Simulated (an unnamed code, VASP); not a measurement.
**Na in VASP and in the unnamed code**

The input INCAR:

```
PREC     = Accurate       # precision mode
ENCUT    = 520            # plane-wave cutoff, eV
EDIFF    = 1E-6           # SCF threshold, eV
ISMEAR   = -1             # smearing method
SIGMA    = 0.1            # smearing width, eV
LREAL    = F              # projectors in reciprocal space
LASPH    = T              # aspherical terms in the spheres
NELM     = 100            # most SCF steps
ALGO     = Normal         # electronic algorithm
ISIF     = 2              # what is computed and relaxed
LWAVE    = F              # write WAVECAR
LCHARG   = T              # write CHGCAR
LELF     = T              # ELF
LVHAR    = T            
NBANDS   = 18             # bands
```

The input KPOINTS:

```
regular mesh
0
Gamma
  7 7 10
```

POSCAR

```
Na
1.0
    5.8155689108      0.0000000000      0.0000000000
   -2.9077844554      5.0364304142      0.0000000000
    0.0000000000      0.0000000000      3.4388389685
Na
3
Direct
    1.0000000000      1.0000000000      0.0000000000
    0.3333333333      0.6666666667      0.5000000000
    0.6666666667      0.3333333333      0.5000000000
```

Input for the unnamed code:

```yaml
crystal:
  lattice:
    - [5.8155689108, 0.0, 0.0]
    - [-2.9077844554, 5.0364304142, 0.0]
    - [0.0, 0.0, 3.4388389685]
  atoms:
    - { symbol: Na, position: [1.0, 1.0, 0.0] }
    - { symbol: Na, position: [0.3333333333, 0.6666666667, 0.5] }
    - { symbol: Na, position: [0.6666666667, 0.3333333333, 0.5] }
hamiltonian:
  xc: lda
  pseudopotentials:
    kind: paw
    paw:
      Na: "pseudopotentials/Na.paw"
basis:
  ecutwfc: 420
  fft_grid_basis: typed
kpoints:
  mp_grid: { grid: [7, 7, 10], shift: [0, 0, 0] }
magnetization:
  spin_polarized: false
scf:
  occupations: { method: fermi_dirac, width: 0.1 }
  lower_state_search: "off"
output:
  stress: true
  write_density: true
  write_potential: true
  elf: true
  volumetric_format: npy
```

Alike in both runs: task single point; functional LDA; k mesh 7 × 7 × 10; occupations fermi-dirac, width 0.1 eV; no spin polarisation.

|  | VASP | unnamed code |
| --- | --- | --- |
| version | VASP 6.6.1 | unnamed code |
| potentials or method | VASP PAW LDA potentials, release 64 (Na_pv), cutoff 520 eV | plane waves (420 eV) with PAW, scalar-relativistic |
| valence electrons in the cell | 21 | 27 |

```csv
,VASP,unnamed code,unnamed code less VASP
pressure (GPa),0.0,0.0,+0.02
"traceless stress, the component that is largest in VASP (GPa)",0.13,0.13,+0.001
```

LDA's correlation is that of Perdew and Zunger in VASP and of Perdew and Wang (1992) in the unnamed code. VASP's potentials hold 21 valence electrons a cell and the unnamed code's 27, so a difference there can come from the potentials and not from the codes.
